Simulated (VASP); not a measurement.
# Cu (P6_3/mmc) in VASP: a series of runs

Cu is run at these levels: PBEsol; tasks: single point.

All numbers are computed with VASP 6.6.1; they aren't measurements. Logs are shortened: lines on timing, memory, paths and dates and some standing lists are left out, and cuts for length are marked.

**1. The cell of the first run**

It takes space group P6_3/mmc (No. 194, hexagonal). The conventional cell has a = 2.737 Å, b = 2.737 Å, c = 3.948 Å, α = 90.00°, β = 90.00°, γ = 120.00°. Within 3.3 Å of Cu (site symmetry -6m2) lie 12 Cu at 2.53 to 2.74 Å.

This isn't the form of Cu at room conditions, which is fcc.

**2. Single point, PBEsol (strain +0.080 along x and y, -0.040 along z)**

INCAR reads:

```
PREC     = Accurate       # precision mode
ENCUT    = 520            # plane-wave cutoff, eV
EDIFF    = 1E-6           # SCF threshold, eV
ISMEAR   = 0              # smearing method
SIGMA    = 0.15           # smearing width, eV
LREAL    = False          # projectors in reciprocal space
LASPH    = True           # aspherical terms in the spheres
NELM     = 60             # most SCF steps
ALGO     = Fast           # electronic algorithm
ISIF     = 2              # what is computed and relaxed
LWAVE    = False          # write WAVECAR
LCHARG   = False          # write CHGCAR
GGA      = PS             # functional
NBANDS   = 18             # bands
```

KPOINTS reads:

```
Automatic mesh
0
Gamma
  24 24 12
```

POSCAR reads:

```
Cu
1.0
    2.7368244034      0.0000000000      0.0000000000
   -1.3684122017      2.3701594590      0.0000000000
    0.0000000000      0.0000000000      3.9480681600
Cu
2
Direct
    0.3333333333      0.6666666667      0.2500000000
    0.6666666667      0.3333333333      0.7500000000
```

Potentials or basis: VASP PAW PBE potentials, release 64 (Cu).

Run with:

```bash
$ cat potpaw_PBE.64/Cu/POTCAR > POTCAR
$ mpirun -np 1 vasp_std > vasp.out
```

OUTCAR:

```text
PREC = Accurate
   ENCUT = 520
   EDIFF = 1E-6
   ISMEAR = 0
   LREAL = False
   LASPH = True
   NELM = 60
   ISIF = 2
   GGA = PS

 ion  position               nearest neighbor table
   1  0.333  0.667  0.250-   2 2.53   2 2.53   2 2.53   2 2.53   2 2.53   2 2.53
   2  0.667  0.333  0.750-   1 2.53   1 2.53   1 2.53   1 2.53   1 2.53   1 2.53

  LATTYP: Found a hexagonal cell.
 ALAT       =     2.7368244034
 C/A-ratio  =     1.4425726967

  Lattice vectors:

 A1 = (   2.7368244034,   0.0000000000,   0.0000000000)
 A2 = (  -1.3684122017,   2.3701594590,   0.0000000000)
 A3 = (   0.0000000000,   0.0000000000,   3.9480681600)

Analysis of symmetry for initial positions (statically):
=====================================================================
 Subroutine PRICEL returns:
 Original cell was already a primitive cell.

 Routine SETGRP: Setting up the symmetry group for a
 hexagonal supercell.

 Subroutine GETGRP returns: Found 24 space group operations
 (whereof 12 operations were pure point group operations)
 out of a pool of 24 trial point group operations.

The static configuration has the point symmetry D_3d.
 The point group associated with its full space group is D_6h.

Analysis of symmetry for dynamics (positions and initial velocities):
=====================================================================
 Subroutine PRICEL returns:
 Original cell was already a primitive cell.

 Routine SETGRP: Setting up the symmetry group for a
 hexagonal supercell.

 Subroutine GETGRP returns: Found 24 space group operations
 (whereof 12 operations were pure point group operations)
 out of a pool of 24 trial point group operations.

The dynamic configuration has the point symmetry D_3d.
 The point group associated with its full space group is D_6h.

 Subroutine INISYM returns: Found 24 space group operations
 (whereof 12 operations are pure point group operations),
 and found     1 'primitive' translations

----------------------------------------------------------------------------------------

                                     Primitive cell

  volume of cell :      25.6100

  direct lattice vectors                    reciprocal lattice vectors
     2.736824403  0.000000000  0.000000000     0.365386979  0.210956271  0.000000000
    -1.368412202  2.370159459  0.000000000     0.000000000  0.421912541  0.000000000
     0.000000000  0.000000000  3.948068160     0.000000000  0.000000000  0.253288434

  length of vectors
     2.736824403  2.736824403  3.948068160     0.421912541  0.421912541  0.253288434

  position of ions in fractional coordinates (direct lattice)
     0.333333333  0.666666667  0.250000000
     0.666666667  0.333333333  0.750000000

  ion indices of the primitive-cell ions
   primitive index   ion index
                 1           1
                 2           2

----------------------------------------------------------------------------------------

 KPOINTS: Automatic mesh

Automatic generation of k-mesh.
 Grid dimensions read from file:
 generate k-points for:   24   24   12

 Generating k-lattice:

  Cartesian coordinates                     Fractional coordinates (reciprocal lattice)
     0.015224457  0.008789845  0.000000000     0.041666667 -0.000000000  0.000000000
     0.000000000  0.017579689  0.000000000     0.000000000  0.041666667  0.000000000
     0.000000000  0.000000000  0.021107369     0.000000000  0.000000000  0.083333333

  Length of vectors
     0.017579689  0.017579689  0.021107369

  Shift w.r.t. Gamma in fractional coordinates (k-lattice)
     0.000000000  0.000000000  0.000000000

 Subroutine IBZKPT returns following result:
 ===========================================

 Found    427 irreducible k-points:

 Following reciprocal coordinates:
            Coordinates               Weight
  0.000000  0.000000  0.000000      1.000000
  0.041667  0.000000  0.000000      6.000000
  0.083333  0.000000  0.000000      6.000000
  0.125000  0.000000  0.000000      6.000000
  0.166667  0.000000  0.000000      6.000000
  0.208333  0.000000  0.000000      6.000000
[... 16 lines left out ...]
  0.416667  0.041667  0.000000     12.000000
  0.458333  0.041667  0.000000     12.000000
 [... further k-points ...]
   k-points           NKPTS =    427   k-points in BZ     NKDIM =    427   number of bands    NBANDS=     18
   number of dos      NEDOS =    301   number of ions     NIONS =      2
   total plane-waves  NPLWV =  12000
   dimension x,y,z NGX =    20 NGY =   20 NGZ =   30
   dimension x,y,z NGXF=    40 NGYF=   40 NGZF=   60
   ions per type =               2
   NGX,Y,Z   is equivalent  to a cutoff of  12.15, 12.15, 12.63 a.u.
   NGXF,Y,Z  is equivalent  to a cutoff of  24.30, 24.30, 25.26 a.u.
 SYSTEM =  unknown system
   PREC   = accura    normal or accurate (medium, high low for compatibility)
   ISTART =      0    job   : 0-new  1-cont  2-samecut
   ICHARG =      2    charge: 1-file 2-atom 10-const
[... 95 lines left out ...]
     17      28.1984      0.00000
     18      28.4896      0.00000

 k-point     4 :       0.1250    0.0000    0.0000
  band No.  band energies     occupation
      1      -1.9104      2.00000
      2       2.1402      2.00000
      3       3.4880      2.00000
      4       3.7067      2.00000
      5       3.7589      2.00000
      6       3.8325      2.00000
[... 10 lines left out ...]
     17      28.6948      0.00000
     18      29.3215      0.00000

 k-point     5 :       0.1667    0.0000    0.0000
  band No.  band energies     occupation
      1      -1.5797      2.00000
      2       2.2525      2.00000
      3       3.3848      2.00000
      4       3.5574      2.00000
      5       3.6981      2.00000
      6       3.9055      2.00000
[... 10 lines left out ...]
     17      27.0344      0.00000
     18      28.1087      0.00000

 k-point     6 :       0.2083    0.0000    0.0000
  band No.  band energies     occupation
      1      -1.1646      2.00000
      2       2.3622      2.00000
      3       3.2886      2.00000
      4       3.3662      2.00000
      5       3.6315      2.00000
      6       3.8986      2.00000
[... 10 lines left out ...]
     17      25.4396      0.00000
     18      26.5627      0.00000

 k-point     7 :       0.2500    0.0000    0.0000
  band No.  band energies     occupation
      1      -0.6751      2.00000
      2       2.4440      2.00000
      3       3.1682      2.00000
      4       3.2135      2.00000
      5       3.5640      2.00000
      6       3.9133      2.00000
[... 10 lines left out ...]
     17      23.9161      0.00000
     18      25.0504      0.00000

 k-point     8 :       0.2917    0.0000    0.0000
  band No.  band energies     occupation
      1      -0.1283      2.00000
      2       2.4784      2.00000
      3       2.9865      2.00000
      4       3.1722      2.00000
      5       3.4999      2.00000
      6       3.9541      2.00000
[... 10 lines left out ...]
     17      22.5124      0.00000
     18      23.8185      0.00000
[... 229 lines left out ...]
     17      23.2423      0.00000
     18      24.5707      0.00000

 k-point    20 :       0.2917    0.0417    0.0000
  band No.  band energies     occupation
      1       0.1890      2.00000
      2       2.4884      2.00000
      3       2.8993      2.00000
      4       3.1470      2.00000
      5       3.4686      2.00000
      6       3.9781      2.00000
[... 10 lines left out ...]
     17      22.2065      0.00000
     18      23.8495      0.00000

 k-point    21 :       0.3333    0.0417    0.0000
  band No.  band energies     occupation
      1       0.7589      2.00000
      2       2.4594      2.00000
      3       2.7623      2.00000
      4       3.1616      2.00000
      5       3.4175      2.00000
      6       3.9527      2.00000
[... 10 lines left out ...]
     17      20.9305      0.00000
     18      23.5202      0.00000

 k-point    22 :       0.3750    0.0417    0.0000
  band No.  band energies     occupation
      1       1.2738      2.00000
      2       2.4131      2.00000
      3       2.6581      2.00000
      4       3.2136      2.00000
      5       3.3771      2.00000
      6       3.9339      2.00000
[... 10 lines left out ...]
     17      19.6931      0.00000
     18      23.3315      0.00000

 k-point    23 :       0.4167    0.0417    0.0000
  band No.  band energies     occupation
      1       1.6588      2.00000
      2       2.3660      2.00000
      3       2.5881      2.00000
      4       3.2927      2.00000
      5       3.3491      2.00000
      6       3.9214      2.00000
[... 10 lines left out ...]
     17      18.6134      0.00000
     18      23.2193      0.00000

 k-point    24 :       0.4583    0.0417    0.0000
  band No.  band energies     occupation
      1       1.8612      2.00000
      2       2.3320      2.00000
      3       2.5530      2.00000
      4       3.3348      2.00000
      5       3.3573      2.00000
      6       3.9151      2.00000
[... 10 lines left out ...]
     17      17.8773      0.00000
     18      23.1661      0.00000

 [... further k-points ...]

------------------------ aborting loop because EDIFF is reached ----------------------------------------

  FORCE on cell =-STRESS in cart. coord.  units (eV):
  Direction    XX          YY          ZZ          XY          YZ          ZX
  --------------------------------------------------------------------------------------
  -------------------------------------------------------------------------------------
  Total       -2.6285382     -2.6285382     -0.6477294      0.0000000     -0.0000000      0.0000000
  in kB     -164.4431297   -164.4431297    -40.5223926      0.0000000     -0.0000000      0.0000000
  external PRESSURE =    -123.1362173 kB  Pullay stress =       0.0000000 kB

 VOLUME and BASIS-vectors are now :
 -----------------------------------------------------------------------------
  energy-cutoff  :      520.00
  volume of cell :       25.61
      direct lattice vectors                 reciprocal lattice vectors
     2.736824403  0.000000000  0.000000000     0.365386979  0.210956271  0.000000000
    -1.368412202  2.370159459  0.000000000     0.000000000  0.421912541  0.000000000
     0.000000000  0.000000000  3.948068160     0.000000000  0.000000000  0.253288434

 POSITION                                       TOTAL-FORCE (eV/Angst)
 -----------------------------------------------------------------------------------
     -0.00000      1.58011      0.98702         0.000000     -0.000000      0.000000
      1.36841      0.79005      2.96105        -0.000000      0.000000      0.000000
 -----------------------------------------------------------------------------------
    total drift:                               -0.000000      0.000000     -0.000000

  FREE ENERGIE OF THE ION-ELECTRON SYSTEM (eV)
  ---------------------------------------------------
  free  energy   TOTEN  =        -8.3669647496 eV

  energy  without entropy=       -8.3598593636  energy(sigma->0) =       -8.36341206
```

Run time: 6 min. Hardware: 1 thread of Intel Xeon 8259CL, shared host; peak memory 0.23 GiB.

What came out:

```
Free energy            : -8.3670 eV
Pressure               : -12.3 GPa
Band gap on the k mesh : zero (bands 11 and 12 overlap by 5.08 eV)
```

Levels at points of the mesh, in eV from the Fermi level:
| k point | band 7 | band 8 | band 9 | band 10 | band 11 | band 12 | band 13 | band 14 | band 15 | band 16 |
| --- | --- | --- | --- | --- | --- | --- | --- | --- | --- | --- |
| (0.00, 0.00, 0.00) | -2.47 | -2.47 | -2.40 | -1.60 | -1.60 | 0.40 | 5.13 | 18.01 | 18.01 | 19.12 |
| (0.50, 0.00, 0.00) | -2.25 | -1.74 | -1.56 | -1.36 | -0.27 | 0.91 | 7.99 | 8.81 | 10.66 | 10.87 |
| (0.00, 0.00, 0.50) | -2.74 | -2.74 | -1.77 | -1.77 | -1.77 | -1.77 | 15.03 | 15.03 | 19.87 | 19.87 |
| (0.50, 0.00, 0.50) | -1.81 | -1.81 | -1.61 | -1.61 | 0.45 | 0.45 | 4.19 | 4.19 | 14.07 | 14.07 |

Caveat: the cell differs from its parent crystal (strain +0.080 along x and y, -0.040 along z); the stress differs along the axes, from -16 to -4 GPa; the PAW data sets were made with another functional, which shifts forces and pressure a little.

**3. Single point, PBEsol (strain +0.040 along x and y, +0.040 along z)**

INCAR reads:

```
SYSTEM = Cu
ALGO     = Fast           ! electronic algorithm
EDIFF    = 1E-7           ! SCF threshold, eV
ENCUT    = 520            ! plane-wave cutoff, eV
GGA      = PS             ! functional
ISIF     = 2              ! what is computed and relaxed
ISMEAR   = 0              ! smearing method
LASPH    = .TRUE.         ! aspherical terms in the spheres
LCHARG   = .FALSE.        ! write CHGCAR
LREAL    = .FALSE.        ! projectors in reciprocal space
LWAVE    = .FALSE.        ! write WAVECAR
NBANDS   = 18             ! bands
NELM     = 80             ! most SCF steps
PREC     = Accurate       ! precision mode
SIGMA    = 0.15           ! smearing width, eV
```

KPOINTS reads:

```
k-points
0
G
  24 24 12
  0 0 0
```

POSCAR reads:

```
Cu
1.0
    2.6354605366      0.0000000000      0.0000000000
   -1.3177302683      2.2823757754      0.0000000000
    0.0000000000      0.0000000000      4.2770738400
Cu
2
Direct
    0.3333333333      0.6666666667      0.2500000000
    0.6666666667      0.3333333333      0.7500000000
```

Potentials or basis: VASP PAW PBE potentials, release 64 (Cu).

Run with:

```bash
$ cat potpaw_PBE.64/Cu/POTCAR > POTCAR
$ mpirun -np 1 vasp_std > vasp.out
```

It took 6.9 min on 1 thread of Intel Xeon 8259CL, shared host; peak memory 0.24 GiB.

It converged, with:

```
Free energy            : -8.4493 eV
Pressure               : -14.8 GPa
Band gap on the k mesh : zero (bands 11 and 12 overlap by 5.63 eV)
```

Stress tensor (GPa, compression positive):
```
-15.20   0.00   0.00
  0.00 -15.20   0.00
  0.00   0.00 -13.88
```

Levels at points of the mesh, in eV from the Fermi level:
```
           k point  band 8  band 9  band 10  band 11  band 12  band 13  band 14  band 15
(0.00, 0.00, 0.00)   -2.29   -2.29    -1.61    -1.61    -0.72     3.43    20.30    20.30
(0.50, 0.00, 0.00)   -1.55   -1.49    -1.46     0.01     1.37     7.39     7.66    10.17
(0.00, 0.00, 0.50)   -2.75   -1.81    -1.81    -1.81    -1.81    11.89    11.89    21.24
(0.50, 0.00, 0.50)   -1.75   -1.49    -1.49     0.56     0.56     4.37     4.37    15.14
```

Caveat: the cell differs from its parent crystal (strain +0.040 along x and y, +0.040 along z); the cell stands under tension; the PAW data sets were made with another functional, which shifts forces and pressure a little.

**4. Single point, PBEsol (strain +0.080 along x and y, +0.000 along z)**

INCAR reads:

```
  PREC = Accurate
  ENCUT = 520
  EDIFF = 1E-6
  ISMEAR = 0
  SIGMA = 0.15
  LREAL = F
  LASPH = T
  NELM = 60
  ALGO = Fast
  ISIF = 2
  LWAVE = F
  LCHARG = F
  GGA = PS
  NBANDS = 18
```

KPOINTS reads:

```
Automatic mesh
0
Gamma
  24 24 12
```

POSCAR reads:

```
Cu
1.0
    2.7368244034      0.0000000000      0.0000000000
   -1.3684122017      2.3701594590      0.0000000000
    0.0000000000      0.0000000000      4.1125710000
Cu
2
Direct
    0.3333333333      0.6666666667      0.2500000000
    0.6666666667      0.3333333333      0.7500000000
```

Run with:

```bash
$ cat potpaw_PBE.64/Cu/POTCAR > POTCAR
$ mpirun -np 1 vasp_std > vasp.out
```

Run time: 4.7 min. Hardware: 1 thread of Intel Xeon 8259CL, shared host; peak memory 0.24 GiB.

The run converged. Its results:

- Free energy: -8.3141 eV
- Pressure: -16.6 GPa
- Band gap on the k mesh: zero (bands 11 and 12 overlap by 5.15 eV)

Stress tensor (GPa, compression positive):
```
-19.13   0.00   0.00
  0.00 -19.13   0.00
  0.00   0.00 -11.52
```

Levels at points of the mesh, in eV from the Fermi level:
| k point | band 9 | band 10 | band 11 | band 12 | band 13 | band 14 |
| --- | --- | --- | --- | --- | --- | --- |
| (0.00, 0.00, 0.00) | -2.40 | -1.58 | -1.58 | 0.04 | 4.29 | 18.25 |
| (0.50, 0.00, 0.00) | -1.51 | -1.40 | -0.17 | 0.99 | 7.55 | 8.15 |
| (0.00, 0.00, 0.50) | -1.76 | -1.76 | -1.76 | -1.76 | 13.53 | 13.53 |
| (0.50, 0.00, 0.50) | -1.55 | -1.55 | 0.51 | 0.51 | 4.03 | 4.03 |

Caveat: the cell differs from its parent crystal (strain +0.080 along x and y, +0.000 along z); the stress differs along the axes, from -19 to -12 GPa; the PAW data sets were made with another functional, which shifts forces and pressure a little.

**5. The runs side by side**

| cell | further INCAR settings | gap on the mesh (eV) | pressure (GPa) |
| --- | --- | --- | --- |
| a = 2.737, b = 2.737, c = 3.948 Å, angles 90.0, 90.0, 120.0°, 2 atoms | ALGO = Fast; EDIFF = 1e-06; NBANDS = 18 | none | -12.3 |
| a = 2.635, b = 2.635, c = 4.277 Å, angles 90.0, 90.0, 120.0°, 2 atoms | ALGO = Fast; EDIFF = 1e-07; NBANDS = 18 | none | -14.8 |
| a = 2.737, b = 2.737, c = 4.113 Å, angles 90.0, 90.0, 120.0°, 2 atoms | ALGO = Fast; EDIFF = 1e-06; NBANDS = 18 | none | -16.6 |

Alike in all rows: task single point; level PBEsol; potentials or basis VASP PAW PBE potentials, release 64 (Cu); no spin polarisation; k mesh 24 × 24 × 12; cutoff (eV) 520; smearing gaussian 0.15 eV.

Caveats: the PAW data sets were made with another functional, which shifts forces and pressure a little; the stress differs along the axes, from -16 to -4 GPa (at least some runs); the cell stands under tension (at least some runs); the stress differs along the axes, from -19 to -12 GPa (at least some runs).

Absolute energies hang on the potentials; compare differences alone.
